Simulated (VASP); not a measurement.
# MoS2 in VASP: single point with r2SCAN

Aim: the single point of MoS2 with r2SCAN.

All numbers are computed with VASP 6.6.1; they aren't measurements. Logs are shortened: lines on timing, memory, paths and dates and some standing lists are left out, and cuts for length are marked.

### 1 The cell of the first run

The cell holds a slab with vacuum, 3 atoms: a = 3.183 Å, b = 3.183 Å, c = 25.203 Å, α = 90.00°, β = 90.00°, γ = 120.00°.

### 2 Single point, r2SCAN

The input, POSCAR:

```
MoS2
1.0
    3.1834841616      0.0000000000      0.0000000000
   -1.5917420808      2.7569781565      0.0000000000
    0.0000000000      0.0000000000     25.2032734226
S Mo
2 1
Direct
    0.3333333333      0.6666666667      0.5881067243
    0.3333333333      0.6666666667      0.7128872068
    1.0000000000      0.0000000000      0.6515437216
```

The input, INCAR.step1:

```
SYSTEM = MoS2
  PREC = Accurate
  ENCUT = 440
  ISMEAR = 0
  SIGMA = 0.04
  LREAL = .FALSE.
  LASPH = .TRUE.
  NELM = 120
  LDIPOL = .TRUE.
  IDIPOL = 3
  DIPOL = 0.5 0.5 0.651
  NBANDS = 20
  GGA = PE
  ALGO = Normal
  EDIFF = 1E-5
  LWAVE = .TRUE.
  LCHARG = .FALSE.
  GGA_COMPAT = .FALSE.
  NELMDL = -8
```

The input, INCAR.step2:

```
SYSTEM = MoS2
  PREC = Accurate
  ENCUT = 440
  EDIFF = 1E-6
  ISMEAR = 0
  SIGMA = 0.04
  LREAL = .FALSE.
  LASPH = .TRUE.
  NELM = 120
  ALGO = Normal
  ISIF = 2
  LWAVE = .FALSE.
  LCHARG = .TRUE.
  LDIPOL = .TRUE.
  IDIPOL = 3
  DIPOL = 0.5 0.5 0.651
  METAGGA = R2SCAN
  LMIXTAU = .TRUE.
  LELF = .TRUE.
  LVHAR = .TRUE.
  LVACPOTAV = .TRUE.
  NBANDS = 20
  ISTART = 1
  GGA_COMPAT = .FALSE.
```

The input, KPOINTS:

```
Automatic mesh
0
G
  12 12 1
  0 0 0
```

Potentials or basis: VASP PAW PBE potentials, release 64 (S, Mo_sv).

The run is started by

```console
cat potpaw_PBE.64/S/POTCAR potpaw_PBE.64/Mo_sv/POTCAR > POTCAR
cp INCAR.step1 INCAR
mpirun -np 1 vasp_std > vasp.out
cp INCAR.step2 INCAR
mpirun -np 1 vasp_std > vasp.out
```

OUTCAR:

```text
SYSTEM = MoS2
   PREC = Accurate
   ENCUT = 440
   EDIFF = 1E-6
   ISMEAR = 0
   LREAL = .FALSE.
   LASPH = .TRUE.
   NELM = 120
   ISIF = 2
   METAGGA = R2SCAN
   ISTART = 1

 ion  position               nearest neighbor table
   1  0.333  0.667  0.588-   3 2.44   3 2.44   3 2.44
   2  0.333  0.667  0.713-   3 2.40   3 2.40   3 2.40
   3  0.000  0.000  0.652-   2 2.40   2 2.40   2 2.40   1 2.44   1 2.44   1 2.44

  LATTYP: Found a hexagonal cell.
 ALAT       =     3.1834841616
 C/A-ratio  =     7.9168835600

  Lattice vectors:

 A1 = (   3.1834841616,   0.0000000000,   0.0000000000)
 A2 = (  -1.5917420808,   2.7569781565,   0.0000000000)
 A3 = (   0.0000000000,   0.0000000000,  25.2032734226)

Analysis of symmetry for initial positions (statically):
=====================================================================
 Subroutine PRICEL returns:
 Original cell was already a primitive cell.

 Routine SETGRP: Setting up the symmetry group for a
 hexagonal supercell.

 Subroutine GETGRP returns: Found  6 space group operations
 (whereof  6 operations were pure point group operations)
 out of a pool of 24 trial point group operations.

The static configuration has the point symmetry C_3v.

Analysis of symmetry for dynamics (positions and initial velocities):
=====================================================================
 Subroutine PRICEL returns:
 Original cell was already a primitive cell.

 Routine SETGRP: Setting up the symmetry group for a
 hexagonal supercell.

 Subroutine GETGRP returns: Found  6 space group operations
 (whereof  6 operations were pure point group operations)
 out of a pool of 24 trial point group operations.

The dynamic configuration has the point symmetry C_3v.

 Subroutine INISYM returns: Found  6 space group operations
 (whereof  6 operations are pure point group operations),
 and found     1 'primitive' translations

----------------------------------------------------------------------------------------

                                     Primitive cell

  volume of cell :     221.2040

  direct lattice vectors                    reciprocal lattice vectors
     3.183484162  0.000000000  0.000000000     0.314121242  0.181357984  0.000000000
    -1.591742081  2.756978157  0.000000000     0.000000000  0.362715968  0.000000000
[... 81 lines left out ...]
   EDIFF  = 0.1E-05   stopping-criterion for ELM
   LREAL  =      F    real-space projection
   EDIFFG = 0.1E-04   stopping-criterion for IOM
   NSW    =      0    number of steps for IOM
   IBRION =     -1    ionic relax: 0-MD 1-quasi-New 2-CG
   NFREE  =      0    steps in history (QN), initial steepest desc. (CG)
   ISIF   =      2    stress and relaxation
   ISYM   =      2    0-nonsym 1-usesym 2-fastsym
   POTIM  = 0.5000    time-step for ionic-motion
   TEBEG  =    0.0;   TEEND  =   0.0 temperature during run
   PSTRESS=    0.0 pullay stress
   NELECT =      26.0000    total number of electrons
   NUPDOWN=      -1.0000    fix difference up-down
   EMIN   =  10.00;   EMAX   =-10.00  energy-range for DOS
   EFERMI =   0.00;   METHOD = LEGACY
   ISMEAR =     0;   SIGMA  =   0.04  broadening in eV -4-tet -1-fermi 0-gaus
   EFERMI_NEDOS =   21; number of points for ismear=-14 and -15
   IALGO  =     38    algorithm
   IMIX   =      4    mixing-type and parameters
     AMIX     =   0.40;   BMIX     =  1.00
     AMIX_MAG =   1.60;   BMIX_MAG =  1.00
  volume/ion in A,a.u.               =      73.73       497.59
  Fermi-wavevector in a.u.,A,eV,Ry     =   0.801927  1.515423  8.749734  0.643087
  Thomas-Fermi vector in A             =   1.909508
   LORBIT       =      0    0 simple, 1 ext, 2 COOP (PROOUT), +10 PAW based schemes
   METAGGA = R2SCAN    functional components
   LHFCALC =     F    Hartree Fock is set to
   AEXX    =    0.0000 exact exchange contribution
   IVDW    =     0    specifies the selected vdW correction
   LEPSILON=     F    determine dielectric tensor
   LRPA    =     F    only Hartree local field effects (RPA)
 non-spin polarized calculation
 Gauss-broadening in eV      SIGMA  =   0.04
  energy-cutoff  :      440.00
  volume of cell :      221.20
 maximum number of plane-waves:      4743
 NGX is ok and might be reduce to    24
   NGX = 11   NGY = 11   NGZ = 87

 number of electron      25.9999996 magnetization

 dipolmoment           0.000000      0.000000      0.001281 electrons x Angstroem

 Free energy of the ion-electron system (eV)
  ---------------------------------------------------
  ext. energy  EPLUGINS =         0.00000000
  ---------------------------------------------------
  free energy    TOTEN  =       -44.98226033 eV

  energy without entropy =      -44.98226033  energy(sigma->0) =      -44.98226033

 E-fermi :  -2.6923     XC(G=0):  -3.0653

 val. band max:       -3.0287374196   @ k =   0.0000   0.0000   0.0000
 cond. band min:      -1.2245017987   @ k =   0.3333   0.3333   0.0000
 fundamental gap:      1.8042356208
 Fermi energy:        -2.6922505160

 k-point     1 :       0.0000    0.0000    0.0000
  band No.  band energies     occupation
      1     -65.8393      2.00000
      2     -39.2457      2.00000
      3     -39.0335      2.00000
      4     -39.0335      2.00000
      5     -17.7380      2.00000
      6     -16.4063      2.00000
[... 426 lines left out ...]
     19       5.0844      0.00000
     20       7.2546      0.00000

------------------------ aborting loop because EDIFF is reached ----------------------------------------

 vacuum level on the upper side and lower side of the slab       (xc-potential included)        -0.043        -0.060

  FORCE on cell =-STRESS in cart. coord.  units (eV):
  Direction    XX          YY          ZZ          XY          YZ          ZX
  --------------------------------------------------------------------------------------
  -------------------------------------------------------------------------------------
  Total       -0.3748138     -0.3748138     -1.2348476     -0.0000000      0.0000000      0.0000000
  in kB       -2.7147712     -2.7147712     -8.9439833     -0.0000000      0.0000000      0.0000000
  external PRESSURE =      -4.7911752 kB  Pullay stress =       0.0000000 kB

 VOLUME and BASIS-vectors are now :
 -----------------------------------------------------------------------------
  energy-cutoff  :      440.00
  volume of cell :      221.20
      direct lattice vectors                 reciprocal lattice vectors
     3.183484162  0.000000000  0.000000000     0.314121242  0.181357984  0.000000000
    -1.591742081  2.756978157  0.000000000     0.000000000  0.362715968  0.000000000
     0.000000000  0.000000000 25.203273423     0.000000000  0.000000000  0.039677386

 POSITION                                       TOTAL-FORCE (eV/Angst)
 -----------------------------------------------------------------------------------
     -0.00000      1.83799     14.82221         0.000000      0.000000      0.762885
     -0.00000      1.83799     17.96709        -0.000000     -0.000000      0.026226
      0.00000      0.00000     16.42103        -0.000000     -0.000000     -0.789112
 -----------------------------------------------------------------------------------
    total drift:                               -0.000000      0.000000      0.000784

  FREE ENERGIE OF THE ION-ELECTRON SYSTEM (eV)
  ---------------------------------------------------
  free  energy   TOTEN  =       -44.9822603328 eV

  energy  without entropy=      -44.9822603328  energy(sigma->0) =      -44.98226033

 vacuum level on the upper side and lower side of the slab         3.120         3.093
```

Run time: 5.1 min. Hardware: 1 thread of Intel Xeon (Emerald Rapids), shared host; peak memory 0.37 GiB.

What came out:

- Free energy: -44.9823 eV
- Largest force: 0.789 eV/Å
- Band gap on the k mesh: 1.80 eV
- Ionisation potential of the upper face: 6.15 eV

Forces on the atoms (eV/Å):
```
S    0.000  0.000  0.763
S    0.000  0.000  0.026
Mo   0.000  0.000 -0.789
```

Levels at points of the mesh, in eV from the valence-band top:
| k point | band 10 | band 11 | band 12 | band 13 | band 14 | band 15 | band 16 | band 17 |
| --- | --- | --- | --- | --- | --- | --- | --- | --- |
| (0.00, 0.00, 0.00) | -1.91 | -1.54 | -1.54 | 0.00 | 2.91 | 2.91 | 3.18 | 3.18 |
| (0.50, 0.00, 0.00) | -3.28 | -2.02 | -1.04 | -0.64 | 2.40 | 2.91 | 4.16 | 4.50 |

Caveat: the PAW data sets were made with another functional, which shifts forces and pressure a little.
